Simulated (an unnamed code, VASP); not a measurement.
# MgO: VASP beside the unnamed code

INCAR

```
PREC     = Accurate       # precision mode
ENCUT    = 600            # plane-wave cutoff, eV
EDIFF    = 1E-6           # SCF threshold, eV
ISMEAR   = 0              # smearing method
SIGMA    = 0.02           # smearing width, eV
LREAL    = False          # projectors in reciprocal space
LASPH    = True           # aspherical terms in the spheres
NELM     = 100            # most SCF steps
ALGO     = Normal         # electronic algorithm
ISIF     = 3              # what is computed and relaxed
LWAVE    = False          # write WAVECAR
LCHARG   = False          # write CHGCAR
IBRION   = 2              # ionic algorithm
NSW      = 100            # ionic steps
EDIFFG   = -0.002         # ionic threshold
```

Contents of KPOINTS:

```
regular mesh
0
Gamma
  14 14 14
```

POSCAR

```
MgO
1.0
    0.0000000000      2.0816499862      2.0816499862
    2.0816499862      0.0000000000      2.0816499862
    2.0816499862      2.0816499862      0.0000000000
Mg O
1 1
Direct
    0.0000000000      0.0000000000      0.0000000000
    0.5000000000      0.5000000000      0.5000000000
```

Input for the unnamed code:

```yaml
crystal:
  lattice:
    - [0.0, 2.0816499862, 2.0816499862]
    - [2.0816499862, 0.0, 2.0816499862]
    - [2.0816499862, 2.0816499862, 0.0]
  atoms:
    - { symbol: Mg, position: [0.0, 0.0, 0.0] }
    - { symbol: O, position: [0.5, 0.5, 0.5] }
basis:
  ecutwfc: 420
kpoints:
  mp_grid: { grid: [14, 14, 14] }
hamiltonian:
  xc: lda
  pseudopotentials: { kind: paw, paw: { folder: soft_1 } }
scf:
  occupations: { method: gaussian, width: 0.02 }
output:
  forces: true
  stress: true
  eigenvalues: true
relax:
  adjacent_minimum: "off"
  f_tol: 0.002
  max_steps: 80
  cell: { stress_tol: 0.02 }
```

Alike in both runs: task relaxation of cell and atoms; functional LDA; k mesh 14 × 14 × 14; occupations gaussian, width 0.02 eV; no spin polarisation.

|  | VASP | unnamed code |
| --- | --- | --- |
| version | VASP 6.6.1 | unnamed code |
| potentials or method | VASP PAW LDA potentials, release 64 (Mg, O), cutoff 600 eV | scalar-relativistic, plane waves, PAW |
| valence electrons in the cell | 8 | 16 |

VASP gave:

- gap on the k mesh at the Fermi level, each at its own relaxed structure (eV): 5.15
- relaxed volume (Å³/atom): 8.89
- relaxed cell length with the largest relative difference (Å): 2.930

Problem. What did the unnamed code give for the same quantities?

Solution. gap on the k mesh at the Fermi level, each at its own relaxed structure (eV): 5.03; relaxed volume (Å³/atom): 9.00; relaxed cell length with the largest relative difference (Å): 2.942.

LDA's correlation is that of Perdew and Zunger in VASP and of Perdew and Wang (1992) in the unnamed code. VASP's potentials hold 8 valence electrons a cell and the unnamed code's 16, so a difference there can come from the potentials and not from the codes.

Cost of the runs:

|  | VASP | unnamed code |
| --- | --- | --- |
| wall time | not given | 1.4 s |
| run on | 1 core | 2 threads |
| processor | AMD EPYC 9R14 (Zen 4) | AMD EPYC 9R45 (Zen 5) |
| launch command | `mpirun -np 1 vasp_std > vasp.out` | `dft run input.yaml --threads 2 --pin off --max-ram 6144MiB --backend cpu --events-out ev --progress --plain --runs-dir out` |

Each run was timed once on a host shared with other jobs, which can slow it. The unnamed code's time covers its whole relaxation, of 4 steps. The unnamed code was a development build. These times show the scale of the cost.
